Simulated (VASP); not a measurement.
# BrO2 (fluorite type) (Fm-3m) in VASP: further runs, part 2 of 2

VASP 6.6.1. The steps go on from the part before.

## Step 4: Single point, PBE

This run uses another cell than the first one, of 12.34 Å³/atom.

INCAR

```
PREC = Accurate ; ENCUT = 600
EDIFF = 1E-6 ; ISMEAR = -1
SIGMA = 0.06122561905347299 ; LREAL = False
LASPH = True ; NELM = 120
ALGO = Normal ; ISIF = 2
LWAVE = False ; LCHARG = False
GGA = PE ; NBANDS = 16
GGA_COMPAT = False
```

KPOINTS

```
Automatic mesh
0
Gamma
  12 12 12
```

POSCAR

```
BrO2
1.0
    0.0000000000      2.6450647591      2.6450647591
    2.6450647591      0.0000000000      2.6450647591
    2.6450647591      2.6450647591      0.0000000000
Br O
1 2
Direct
    0.0000000000      0.0000000000      0.0000000000
    0.2500000000      0.2500000000      0.2500000000
    0.7500000000      0.7500000000      0.7500000000
```

Potentials or basis: VASP PAW PBE potentials, release 64 (Br, O).

Run with:

```sh
> cat potpaw_PBE.64/Br/POTCAR potpaw_PBE.64/O/POTCAR > POTCAR
> mpirun -np 1 vasp_std > vasp.out
```

OUTCAR:

```text
PREC = Accurate
   ENCUT = 600
   EDIFF = 1E-6
   ISMEAR = -1
   LREAL = False
   LASPH = True
   NELM = 120
   ISIF = 2
   GGA = PE

 ion  position               nearest neighbor table
   1  0.000  0.000  0.000-   3 2.29   3 2.29   3 2.29   2 2.29   2 2.29   2 2.29   3 2.29   2 2.29

   2  0.250  0.250  0.250-   1 2.29   1 2.29   1 2.29   1 2.29
   3  0.750  0.750  0.750-   1 2.29   1 2.29   1 2.29   1 2.29

  LATTYP: Found a face centered cubic cell.
 ALAT       =     5.2901295182

  Lattice vectors:

 A1 = (   0.0000000000,   2.6450647591,   2.6450647591)
 A2 = (   2.6450647591,   0.0000000000,   2.6450647591)
 A3 = (   2.6450647591,   2.6450647591,   0.0000000000)

Analysis of symmetry for initial positions (statically):
=====================================================================
 Subroutine PRICEL returns:
 Original cell was already a primitive cell.

 Routine SETGRP: Setting up the symmetry group for a
 face centered cubic supercell.

 Subroutine GETGRP returns: Found 48 space group operations
 (whereof 48 operations were pure point group operations)
 out of a pool of 48 trial point group operations.

The static configuration has the point symmetry O_h .

Analysis of symmetry for dynamics (positions and initial velocities):
=====================================================================
 Subroutine PRICEL returns:
 Original cell was already a primitive cell.

 Routine SETGRP: Setting up the symmetry group for a
 face centered cubic supercell.

 Subroutine GETGRP returns: Found 48 space group operations
 (whereof 48 operations were pure point group operations)
 out of a pool of 48 trial point group operations.

The dynamic configuration has the point symmetry O_h .

 Subroutine INISYM returns: Found 48 space group operations
 (whereof 48 operations are pure point group operations),
 and found     1 'primitive' translations

[... 117 lines left out ...]
  volume/ion in A,a.u.               =      12.34        83.26
  Fermi-wavevector in a.u.,A,eV,Ry     =   1.310830  2.477110 23.378557  1.718275
  Thomas-Fermi vector in A             =   2.441333
   LORBIT       =      0    0 simple, 1 ext, 2 COOP (PROOUT), +10 PAW based schemes
   GGA     = PE    functional components
   LHFCALC =     F    Hartree Fock is set to
   AEXX    =    0.0000 exact exchange contribution
   IVDW    =     0    specifies the selected vdW correction
   LEPSILON=     F    determine dielectric tensor
   LRPA    =     F    only Hartree local field effects (RPA)
 non-spin polarized calculation
  energy-cutoff  :      600.00
  volume of cell :       37.01
 maximum number of plane-waves:      1258
 NGX is ok and might be reduce to    30

 number of electron      19.0000008 magnetization

 Free energy of the ion-electron system (eV)
  ---------------------------------------------------
  ext. energy  EPLUGINS =         0.00000000
  ---------------------------------------------------
  free energy    TOTEN  =        -8.29920570 eV

  energy without entropy =       -8.28130195  energy(sigma->0) =       -8.29025382

 E-fermi :   4.5244     XC(G=0): -10.7449

 val. band max:        4.5120818234   @ k =  -0.2500   0.1667   0.0000
 cond. band min:       4.5270233058   @ k =   0.4167   0.1667   0.0000
 fundamental gap:      0.0149414825
 Fermi energy:         4.5243586943

 k-point     1 :       0.0000    0.0000    0.0000
  band No.  band energies     occupation
      1     -16.7408      2.00000
      2     -12.3113      2.00000
      3      -8.8563      2.00000
      4      -0.3499      2.00000
      5      -0.3499      2.00000
      6      -0.3499      2.00000
[... 433 lines left out ...]
      3     -11.3331      2.00000
      4      -2.0995      2.00000
      5      -2.0430      2.00000
      6      -1.2017      2.00000
[... 8 lines left out ...]
     15      17.8881      0.00000
     16      18.5683      0.00000

 [... further k-points ...]

------------------------ aborting loop because EDIFF is reached ----------------------------------------

  FORCE on cell =-STRESS in cart. coord.  units (eV):
  Direction    XX          YY          ZZ          XY          YZ          ZX
  --------------------------------------------------------------------------------------
  -------------------------------------------------------------------------------------
  Total       -0.0603487     -0.0603487     -0.0603487      0.0000000      0.0000000     -0.0000000
  in kB       -2.6123990     -2.6123990     -2.6123990      0.0000000      0.0000000     -0.0000000
  external PRESSURE =      -2.6123990 kB  Pullay stress =       0.0000000 kB

 VOLUME and BASIS-vectors are now :
 -----------------------------------------------------------------------------
  energy-cutoff  :      600.00
  volume of cell :       37.01
      direct lattice vectors                 reciprocal lattice vectors
     0.000000000  2.645064759  2.645064759    -0.189031289  0.189031289  0.189031289
     2.645064759  0.000000000  2.645064759     0.189031289 -0.189031289  0.189031289
     2.645064759  2.645064759  0.000000000     0.189031289  0.189031289 -0.189031289

 POSITION                                       TOTAL-FORCE (eV/Angst)
 -----------------------------------------------------------------------------------
      0.00000      0.00000      0.00000        -0.000000      0.000000      0.000000
      1.32253      1.32253      1.32253         0.000000      0.000000      0.000000
      3.96760      3.96760      3.96760        -0.000000     -0.000000     -0.000000
 -----------------------------------------------------------------------------------
    total drift:                               -0.000000     -0.000000      0.000000

  FREE ENERGIE OF THE ION-ELECTRON SYSTEM (eV)
  ---------------------------------------------------
  free  energy   TOTEN  =        -8.2992057008 eV

  energy  without entropy=       -8.2813019478  energy(sigma->0) =       -8.29025382
```

stdout:

```text
POSCAR found type information on POSCAR BrO
 POSCAR found :  2 types and       3 ions
 scaLAPACK will be used
 LDA part: xc-table for (Slater+PW92), standard interpolation
 POSCAR, INCAR and KPOINTS ok, starting setup
 FFT: planning ... GRIDC
 FFT: planning ... GRID_SOFT
 FFT: planning ... GRID
 WAVECAR not read
 entering main loop
```

It took 72 s on 1 thread of Intel Xeon 8481C, shared host; peak memory 0.2 GiB.

What came out:

| Property | Result |
| --- | --- |
| Free energy | -8.2992 eV |
| Pressure | -0.3 GPa |
| Band gap on the k mesh | zero (an odd number of electrons rules out a gap without spin polarisation) |

Levels at points of the mesh, in eV from the Fermi level:
```tsv
k point	band 6	band 7	band 8	band 9	band 10	band 11	band 12	band 13	band 14	band 15
(0.00, 0.00, 0.00)	-4.87	-4.26	-4.26	-4.26	-0.17	-0.17	-0.17	8.97	10.87	10.87
(0.50, 0.00, 0.00)	-5.89	-3.45	-3.45	-1.62	0.95	0.95	1.11	10.55	11.38	11.38
(0.50, 0.50, 0.00)	-3.60	-2.36	-1.71	-1.71	-1.25	1.75	1.75	7.86	12.89	14.44
```

Caveat: an odd number of electrons without spin polarisation forces a metal; a magnetic or distorted state may lie lower.

## Step 5: Overview

| level | cell | k mesh | cutoff (eV) | smearing | gap on the mesh (eV) | pressure (GPa) |
| --- | --- | --- | --- | --- | --- | --- |
| r2SCAN | a = 3.638 Å, angles 60.0°, 3 atoms | 11 × 11 × 11 | 660 | fermi-dirac 0.1 eV | none | 7.0 |
| PBE | a = 3.790 Å, angles 60.0°, 3 atoms | 18 × 18 × 18 | 600 | fermi-dirac 0.0612256 eV | none | -4.2 |
| PBE | a = 3.741 Å, angles 60.0°, 3 atoms | 12 × 12 × 12 | 600 | fermi-dirac 0.0612256 eV | none | -0.3 |

Alike in all rows: task single point; potentials or basis VASP PAW PBE potentials, release 64 (Br, O); no spin polarisation.

Caveats: an odd number of electrons without spin polarisation forces a metal; a magnetic or distorted state may lie lower; the cell stands under pressure (at least some runs); the PAW data sets were made with another functional, which shifts forces and pressure a little (at least some runs); the cell stands under tension (at least some runs).

Absolute energies hang on the potentials; compare differences alone.
